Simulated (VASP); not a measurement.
Here is a VASP 6.6.1 calculation.

INCAR

```
  PREC = Accurate
  ENCUT = 520
  EDIFF = 1E-6
  ISMEAR = -1
  SIGMA = 0.02
  LREAL = F
  LASPH = T
  NELM = 100
  ALGO = Normal
  ISIF = 2
  LWAVE = F
  LCHARG = F
  LDIPOL = T
  IDIPOL = 3
  DIPOL = 0.5 0.5 0.309
  GGA = CA
  NBANDS = 18
```

The input KPOINTS:

```
Automatic mesh
0
Gamma
  12 12 1
```

Contents of POSCAR:

```
PdSO
1.0
    3.2564203205      0.0000000000      0.0000000000
   -1.6282101602      2.8201427229      0.0000000000
    0.0000000000      0.0000000000     29.1641312776
Pd O S
1 1 1
Direct
    0.0000000000      0.0000000000      0.3119835292
    0.3333333333      0.6666666667      0.3441940520
    0.6666666667      0.3333333333      0.2696171817
```

Potentials or basis: VASP PAW LDA potentials, release 64 (Pd, O, S).

The run is started by

```bash
$ cat potpaw_LDA.64/Pd/POTCAR potpaw_LDA.64/O/POTCAR potpaw_LDA.64/S/POTCAR > POTCAR
$ mpirun -np 1 vasp_std > vasp.out
```

(1) Predict the largest force.

(2) What does it give for the band gap on the k mesh?

Results:

(1) 0.013 eV/Å.

(2) 0.81 eV, indirect (least direct gap 1.32 eV).

The LDA single point behind this (3 atoms in its input) took 68 s on one MPI rank of Intel Xeon 6975P-C (Granite Rapids). The host was shared with other jobs, which can slow a run.
